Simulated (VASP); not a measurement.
# Ti6Ge (I4/mmm) in VASP: relaxation of cell and atoms with PBE

Aim: the relaxation of cell and atoms of Ti6Ge with PBE.

All numbers are computed with VASP 6.6.1; they aren't measurements. Logs are shortened: lines on timing, memory, paths and dates and some standing lists are left out, and cuts for length are marked.

**1. The cell of the first run**

Symmetry: I4/mmm, No. 139, tetragonal system. The conventional cell has a = 5.775 Å, b = 5.775 Å, c = 6.646 Å, α = 90.00°, β = 90.00°, γ = 90.00°. Ti (site symmetry 2/m) has 2 Ti at 2.04 Å and 2 Ge at 2.63 Å within 2.7 Å. Within 2.7 Å of Ti (site symmetry -4m2) lie 4 Ti at 2.04 Å. Within 3.5 Å of Ge (site symmetry 4/mmm) lie 16 Ti at 2.63 to 3.33 Å.

The cell was generated, and may not be a known phase.

**2. Relaxation of cell and atoms, PBE**

INCAR reads:

```
SYSTEM = Ti6Ge
  ALGO = All
  EDIFF = 1E-7
  EDIFFG = -0.08
  ENCUT = 620
  GGA = PE
  GGA_COMPAT = .FALSE.
  IBRION = 2
  ISEARCH = 1
  ISIF = 3
  ISMEAR = 0
  KPAR = 4
  LASPH = .TRUE.
  LCHARG = .FALSE.
  LREAL = .FALSE.
  LWAVE = .FALSE.
  NELM = 300
  NELMIN = 4
  NSW = 36
  PREC = Accurate
  SIGMA = 0.2
```

KPOINTS reads:

```
k-points
0
G
  4 4 4
  0 0 0
```

POSCAR reads:

```
Ti6Ge
1.0
   -2.8876950900      2.8876950900      3.3231599900
    2.8876950900     -2.8876950900      3.3231599900
    2.8876950900      2.8876950900     -3.3231599900
Ti Ge
6 1
Direct
    0.5000000000      0.5000000000      0.5000000000
    0.0000000000      0.0000000000      0.5000000000
    0.5000000000      0.0000000000      0.0000000000
    0.0000000000      0.5000000000      0.0000000000
    0.7500000000      0.2500000000      0.5000000000
    0.2500000000      0.7500000000      0.5000000000
    0.5000000000      0.5000000000      0.0000000000
```

Potentials or basis: VASP PAW PBE potentials, release 64 (Ti_sv, Ge_d).

The run is started by

```
cat potpaw_PBE.64/Ti_sv/POTCAR potpaw_PBE.64/Ge_d/POTCAR > POTCAR
mpirun -np 4 vasp_std > vasp.out
```

OUTCAR:

```text
SYSTEM = Ti6Ge
   EDIFF = 1E-7
   EDIFFG = -0.08
   ENCUT = 620
   GGA = PE
   IBRION = 2
   ISIF = 3
   ISMEAR = 0
   LASPH = .TRUE.
   LREAL = .FALSE.
   NELM = 300
   NELMIN = 4
   NSW = 36
   PREC = Accurate

 ion  position               nearest neighbor table
   1  0.500  0.500  0.500-   5 2.04   6 2.04   7 2.63   7 2.63   3 2.89   4 2.89   3 2.89   4 2.89

   2  0.000  0.000  0.500-   5 2.04   6 2.04   7 2.63   7 2.63   3 2.89   4 2.89   3 2.89   4 2.89

   3  0.500  0.000  0.000-   5 2.04   6 2.04   7 2.63   7 2.63   1 2.89   2 2.89   1 2.89   2 2.89

   4  0.000  0.500  0.000-   6 2.04   5 2.04   7 2.63   7 2.63   1 2.89   2 2.89   2 2.89   1 2.89

   5  0.750  0.250  0.500-   1 2.04   2 2.04   4 2.04   3 2.04
   6  0.250  0.750  0.500-   1 2.04   2 2.04   3 2.04   4 2.04
   7  0.500  0.500  0.000-   1 2.63   2 2.63   3 2.63   4 2.63   1 2.63   3 2.63   4 2.63   2 2.63

  LATTYP: Found a body centered tetragonal cell.
 ALAT       =     5.7753901800
 C/A-ratio  =     1.1508001664

  Lattice vectors:

 A1 = (  -2.8876950900,   2.8876950900,   3.3231599900)
 A2 = (   2.8876950900,  -2.8876950900,   3.3231599900)
 A3 = (   2.8876950900,   2.8876950900,  -3.3231599900)

Analysis of symmetry for initial positions (statically):
=====================================================================
 Subroutine PRICEL returns:
 Original cell was already a primitive cell.

 Routine SETGRP: Setting up the symmetry group for a
 body centered tetragonal supercell.

 Subroutine GETGRP returns: Found 16 space group operations
 (whereof 16 operations were pure point group operations)
 out of a pool of 16 trial point group operations.

The static configuration has the point symmetry D_4h.

Analysis of symmetry for dynamics (positions and initial velocities):
=====================================================================
 Subroutine PRICEL returns:
 Original cell was already a primitive cell.

 Routine SETGRP: Setting up the symmetry group for a
 body centered tetragonal supercell.

 Subroutine GETGRP returns: Found 16 space group operations
 (whereof 16 operations were pure point group operations)
 out of a pool of 16 trial point group operations.

The dynamic configuration has the point symmetry D_4h.

 Subroutine INISYM returns: Found 16 space group operations
 (whereof 16 operations are pure point group operations),
 and found     1 'primitive' translations

----------------------------------------------------------------------------------------

                                     Primitive cell

  volume of cell :     110.8444

  direct lattice vectors                    reciprocal lattice vectors
    -2.887695090  2.887695090  3.323159990     0.000000000  0.173148475  0.150459202
[... 95 lines left out ...]
   NELECT =      86.0000    total number of electrons
   NUPDOWN=      -1.0000    fix difference up-down
   EMIN   =  10.00;   EMAX   =-10.00  energy-range for DOS
   EFERMI =   0.00;   METHOD = LEGACY
   ISMEAR =     0;   SIGMA  =   0.20  broadening in eV -4-tet -1-fermi 0-gaus
   EFERMI_NEDOS =   21; number of points for ismear=-14 and -15
   IALGO  =     58    algorithm
   IMIX   =      4    mixing-type and parameters
     AMIX     =   0.40;   BMIX     =  1.00
     AMIX_MAG =   1.60;   BMIX_MAG =  1.00
  volume/ion in A,a.u.               =      15.83       106.86
  Fermi-wavevector in a.u.,A,eV,Ry     =   1.504307  2.842727 30.789143  2.262938
  Thomas-Fermi vector in A             =   2.615303
   LORBIT       =      0    0 simple, 1 ext, 2 COOP (PROOUT), +10 PAW based schemes
   GGA     = PE    functional components
   LHFCALC =     F    Hartree Fock is set to
   AEXX    =    0.0000 exact exchange contribution
   IVDW    =     0    specifies the selected vdW correction
   LEPSILON=     F    determine dielectric tensor
   LRPA    =     F    only Hartree local field effects (RPA)
 conjugate gradient relaxation of ions
 non-spin polarized calculation
 Gauss-broadening in eV      SIGMA  =   0.20
  energy-cutoff  :      620.00
  volume of cell :      110.84
 maximum number of plane-waves:      3934
 NGX is ok and might be reduce to    48

--------------------------------------- Ionic step        1  -------------------------------------------

 number of electron      85.9999992 magnetization

 Free energy of the ion-electron system (eV)
  ---------------------------------------------------
  ext. energy  EPLUGINS =         0.00000000
  ---------------------------------------------------
  free energy    TOTEN  =       -41.56060977 eV

  energy without entropy =      -41.42091127  energy(sigma->0) =      -41.49076052

------------------------ aborting loop because EDIFF is reached ----------------------------------------

  FORCE on cell =-STRESS in cart. coord.  units (eV):
  Direction    XX          YY          ZZ          XY          YZ          ZX
  --------------------------------------------------------------------------------------
  -------------------------------------------------------------------------------------
  Total       34.3018642     34.3018642     -4.1070865      0.0000000      0.0000000     -0.0000000
  in kB      495.8089882    495.8089882    -59.3650066      0.0000000      0.0000000     -0.0000000
  external PRESSURE =     310.7509899 kB  Pullay stress =       0.0000000 kB
[... 28 lines left out ...]
--------------------------------------- Ionic step        2  -------------------------------------------

 number of electron      85.9999958 magnetization

 E-fermi :   5.2091     XC(G=0):  -9.9385

 val. band max:        5.2009339242   @ k =   0.2500  -0.0000   0.0000
 cond. band min:       5.2330475815   @ k =  -0.2500   0.5000   0.2500
 fundamental gap:      0.0321136574
 Fermi energy:         5.2090658899

 k-point     1 :       0.0000    0.0000    0.0000
  band No.  band energies     occupation
      1     -51.8817      2.00000
      2     -51.8474      2.00000
      3     -51.8400      2.00000
      4     -51.8400      2.00000
      5     -51.2809      2.00000
      6     -51.2603      2.00000
[... 977 lines left out ...]
--------------------------------------- Ionic step        9  -------------------------------------------

 number of electron      86.0000010 magnetization

 Free energy of the ion-electron system (eV)
  ---------------------------------------------------
  ext. energy  EPLUGINS =         0.00000000
  ---------------------------------------------------
  free energy    TOTEN  =       -47.69227432 eV

  energy without entropy =      -47.55132441  energy(sigma->0) =      -47.62179936

 E-fermi :   7.1871     XC(G=0): -10.9830

 val. band max:        7.1621063215   @ k =   0.5000   0.5000   0.2500
 cond. band min:       7.1876502114   @ k =   0.5000   0.5000   0.2500
 fundamental gap:      0.0255438900
 Fermi energy:         7.1870663882

 k-point     1 :       0.0000    0.0000    0.0000
  band No.  band energies     occupation
      1     -49.5188      2.00000
      2     -49.4391      2.00000
      3     -49.3744      2.00000
      4     -49.3744      2.00000
      5     -48.9037      2.00000
      6     -48.9007      2.00000
[... 725 lines left out ...]
  FREE ENERGIE OF THE ION-ELECTRON SYSTEM (eV)
  ---------------------------------------------------
  free  energy   TOTEN  =       -47.6922743203 eV

  energy  without entropy=      -47.5513271481  energy(sigma->0) =      -47.62180073

 reached required accuracy - stopping structural energy minimisation
```

CONTCAR:

```text
Ti6Ge
   1.00000000000000
    -3.4385164324306832    3.4385164324306832    2.7675400082737833
     3.4385164324306832   -3.4385164324306832    2.7675400082737833
     3.4385164324306832    3.4385164324306832   -2.7675400082737833
  Ti              Ge
     6     1
Direct
     0.5000000000000000    0.5000000000000000    0.5000000000000000
     0.0000000000000000    0.0000000000000000    0.5000000000000000
     0.5000000000000000    0.0000000000000000    0.0000000000000000
     0.0000000000000000    0.5000000000000000    0.0000000000000000
     0.7500000000000000    0.2500000000000000    0.5000000000000000
     0.2500000000000000    0.7500000000000000    0.5000000000000000
     0.5000000000000000    0.5000000000000000    0.0000000000000000

  0.00000000E+00  0.00000000E+00  0.00000000E+00
  0.00000000E+00  0.00000000E+00  0.00000000E+00
  0.00000000E+00  0.00000000E+00  0.00000000E+00
  0.00000000E+00  0.00000000E+00  0.00000000E+00
  0.00000000E+00  0.00000000E+00  0.00000000E+00
  0.00000000E+00  0.00000000E+00  0.00000000E+00
  0.00000000E+00  0.00000000E+00  0.00000000E+00
```

Wall time 15 min (4 MPI ranks of Intel Xeon 6975P-C (Granite Rapids), shared host); peak memory 0.43 GiB.

What came out:

* Free energy: -47.6923 eV
* Relaxed volume: 18.70 Å³/atom
* Relaxed cell: a = 5.595 Å, b = 5.595 Å, c = 5.595 Å, α = 104.16°, β = 104.16°, γ = 120.71°
* Space group after relaxing (to 0.1 Å): I4/mmm (No. 139)
* Energy gained by relaxing: 876.0 meV/atom
* Ionic steps: 9
* Pressure after relaxing: 0.4 GPa
* Band gap on the k mesh: zero (bands 43 and 44 overlap by 0.64 eV)

The path:
```
step  energy change (eV)  largest force (eV/Å)  pressure (GPa)  volume (Å³)
   1              0.0000                0.0000           31.08       110.84
   2             -4.2907                0.0000          -11.05       164.65
   3             -4.6406                0.0000           -4.85       146.72
   4             -4.6603                0.0000           -6.14       149.69
   5             -5.9234                0.0000           -3.76       138.76
   6             -6.1104                0.0000           -1.91       134.65
   7             -6.1246                0.0000           -1.04       133.10
   8             -6.1243                0.0000           -1.25       133.46
   9             -6.1317                0.0000            0.36       130.89
```

Final structure:
```
CELL_PARAMETERS angstrom
-3.43852 3.43852 2.76754
3.43852 -3.43852 2.76754
3.43852 3.43852 -2.76754
ATOMIC_POSITIONS crystal
Ti 0.50000 0.50000 0.50000
Ti 0.00000 0.00000 0.50000
Ti 0.50000 0.00000 0.00000
Ti 0.00000 0.50000 0.00000
Ti 0.75000 0.25000 0.50000
Ti 0.25000 0.75000 0.50000
Ge 0.50000 0.50000 0.00000
```

Caveat: the k points lie up to 0.36 Å⁻¹ apart in the final cell, too coarse for converged energies and pressures of a metal; the volume moved by over 15 % at a fixed basis, so the end points are rough.

The gap in the log of VASP goes by the Fermi energy; the results here count the filled bands.